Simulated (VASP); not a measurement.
Here is a VASP 6.6.1 calculation.

Contents of INCAR:

```
ALGO = Normal ; EDIFF = 1E-6
ENCUT = 500 ; GGA = PS
GGA_COMPAT = F ; ISIF = 2
ISMEAR = 0 ; LASPH = T
LCHARG = F ; LREAL = F
LWAVE = F ; NBANDS = 31
NELM = 120 ; PREC = Accurate
SIGMA = 0.05
```

File KPOINTS:

```
k-points
0
Gamma
  4 4 4
```

The input POSCAR:

```
AgGeCl3
1.0
    5.0680928165      0.0000000000      0.0000000000
    0.0000000000      5.0680928165      0.0000000000
    0.0000000000      0.0000000000      5.0680928165
Ag Ge Cl
1 1 3
Direct
    0.0000000000      0.0000000000      0.0000000000
    0.5000000000      0.5000000000      0.5000000000
    0.5000000000      0.5000000000      0.0000000000
    0.5000000000      0.0000000000      0.5000000000
    0.0000000000      0.5000000000      0.5000000000
```

Potentials or basis: VASP PAW PBE potentials, release 64 (Ag, Ge_d, Cl).

Command:

```console
$ cat potpaw_PBE.64/Ag/POTCAR potpaw_PBE.64/Ge_d/POTCAR potpaw_PBE.64/Cl/POTCAR > POTCAR
$ mpirun -np 1 vasp_std > vasp.out
```

What does it give for the pressure?

-0.7 GPa.

Estimate the band gap on the k mesh.

zero (bands 23 and 24 overlap by 0.64 eV).

Caveat: the PAW data sets were made with another functional, which shifts forces and pressure a little.

Timing: the PBEsol single point behind this (5 atoms in its input) took 71 s (wall time) on one MPI rank of Intel Xeon (Emerald Rapids). The host was shared with other jobs, which can slow a run.
